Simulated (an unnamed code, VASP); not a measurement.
Two plane-wave programs on GaMo

```
Ga Mo
1.0
     4.57792    0.00000    0.00000
     0.00000    3.02951    0.00000
     0.00000    0.00000    4.67410
Ga Mo
2 2
Direct
  0.75000 0.00000 0.68700
  0.25000 0.00000 0.31300
  0.75000 0.50000 0.18800
  0.25000 0.50000 0.81200
```

Alike in both runs: task relaxation of cell and atoms; functional PBE; k mesh 4 × 6 × 4; occupations gaussian, width 0.1 eV; no spin polarisation.

```csv
,VASP,unnamed code
version,VASP 6.6.1,unnamed code
potentials or method,"VASP PAW PBE potentials, release 64 (Ga_d, Mo_sv)","scalar-relativistic, plane waves, PAW"
plane-wave cutoff (eV),600,420
valence electrons in the cell,54,54
```

The unnamed code gave:

| Property | Result |
| --- | --- |
| gap on the k mesh at the Fermi level, each at its own relaxed structure (eV) | none |
| relaxed volume (Å³/atom) | 15.31 |
| relaxed length of the cell vector where the two differ most in proportion (Å) | 2.732 |

Problem. Estimate VASP's values.

Solution. gap on the k mesh at the Fermi level, each at its own relaxed structure (eV): none; relaxed volume (Å³/atom): 15.32; relaxed length of the cell vector where the two differ most in proportion (Å): 2.740.

A gap of «none» marks a metal or a gap that the smearing closes.

Run times:

- unnamed code: 44 s of wall time on 1 thread of an Arm Neoverse V2, started by `dft run input.yaml --threads 1 --pin off --max-ram 2560MiB --backend cpu --events-out ev --progress --plain --runs-dir out`.

Each run was timed once on a shared host, so it is rough. The unnamed code's time covers its whole relaxation, of 11 steps. The unnamed code was a development build.
